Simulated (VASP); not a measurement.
The system is OsIF, a slab with vacuum.

```xyz
3
Lattice="3.6703 0.0000 0.0000 -1.8351 3.1786 0.0000 0.0000 0.0000 29.9542" Properties=species:S:1:pos:R:3 pbc="T T T"
Os    0.0000    2.1190    8.9750
F     1.8351    1.0595   10.3633
I     1.8351    1.0595    7.6617
```

Base run:

| Quantity | Value |
| --- | --- |
| Program | VASP 6.6.1 |
| Functional | PBE |
| Potentials or basis | VASP PAW PBE potentials, release 64 (Os, F, I) |
| Cutoff | 520 eV |
| k mesh | 12 × 12 × 1 |
| Occupations | gaussian, width 0.01 eV |
| Spin | no spin polarisation |

Its results: band gap on the k mesh 0.78 eV, indirect (least direct gap 0.90 eV); largest force 0.303 eV/Å.

Q: The run is repeated on the same cell with these changes: functional from PBE to r2SCAN. What comes out?

A: Band gap on the k mesh 1.06 eV, indirect (least direct gap 1.18 eV); largest force 0.018 eV/Å.

r2SCAN gives the wider gap, since meta-GGAs in the generalised Kohn-Sham scheme recover part of the derivative discontinuity.

Caveats: spin-orbit coupling is left out, which moves the levels of the heavy elements; the PAW data sets were made with another functional, which shifts forces and pressure a little (some runs).

A k mesh can miss the band edges.

Wall-clock times with 3 atoms in the input: PBE single point, 6.4 min; r2SCAN single point, 27 min. They ran on one MPI rank of AMD EPYC 7R43 (Zen 3). Launch command: `mpirun -np 1 vasp_std > vasp.out`. The times give a sense of scale, and aren't a controlled comparison. The hosts were shared with other jobs, which can slow a run.
